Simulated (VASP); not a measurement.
Set up this calculation in VASP 6.6.1, as the native input.

```yaml
Task: relaxation of cell and atoms
Functional: PBE
Potentials_or_basis: VASP PAW PBE potentials, release 64 (Ta_pv, Mo_sv)
Cutoff: 600 eV
k_mesh: 8 × 8 × 8
Occupations: gaussian, width 0.1 eV
Spin: no spin polarisation
Dipole_correction: no
Further_INCAR_settings: ALGO = Fast; EDIFF = 1e-07; IBRION = 2; EDIFFG = -0.01; NSW = 100; ISIF = 3
```

The structure of TaMo4 lies in POSCAR:

```
TaMo4
1.0
    4.6237660153      0.0000000000      0.0000000000
    0.0000000000      4.6237660153      0.0000000000
    0.0000000000      0.0000000000      4.6237660153
Ta Mo
1 4
Direct
    0.0000000000      0.0000000000      0.0000000000
    0.3087783194      0.3087783194      0.3087783194
    0.6912216806      0.6912216806      0.3087783194
    0.3087783194      0.6912216806      0.6912216806
    0.6912216806      0.3087783194      0.6912216806
```

The cell was generated, and may not be a known phase.

One way to write it, as run:

INCAR

```
SYSTEM = TaMo4
PREC = Accurate
ENCUT = 600
EDIFF = 1E-7
ISMEAR = 0
SIGMA = 0.1
LREAL = .FALSE.
LASPH = .TRUE.
NELM = 100
ALGO = Fast
ISIF = 3
LWAVE = .FALSE.
LCHARG = .FALSE.
GGA = PE
IBRION = 2
NSW = 100
EDIFFG = -0.01
```

KPOINTS

```
regular mesh
0
G
  8 8 8
  0 0 0
```

Potentials or basis: VASP PAW PBE potentials, release 64 (Ta_pv, Mo_sv).

The run is started by

```sh
$ cat potpaw_PBE.64/Ta_pv/POTCAR potpaw_PBE.64/Mo_sv/POTCAR > POTCAR
$ mpirun -np 1 vasp_std > vasp.out
```

It gave:

```yaml
Relaxed_volume: 19.87 Å³/atom
Relaxed_cell: a = 4.632 Å, b = 4.632 Å, c = 4.632 Å, α = 90.00°, β = 90.00°, γ = 90.00°
Space_group_after_relaxing_to_0.1_Å: P-43m (No. 215)
Energy_gained_by_relaxing: 0.4 meV/atom
Ionic_steps: 5
Pressure_after_relaxing: 0.0 GPa
Band_gap_on_the_k_mesh: zero (an odd number of electrons rules out a gap without spin polarisation)
```

Caveat: spin-orbit coupling is left out, which moves the levels of the heavy elements.

It took 9.6 min on 1 thread of Intel(R) Xeon(R) Platinum 8488C (Sapphire Rapids), with other jobs on the host, peak memory 0.34 GiB.
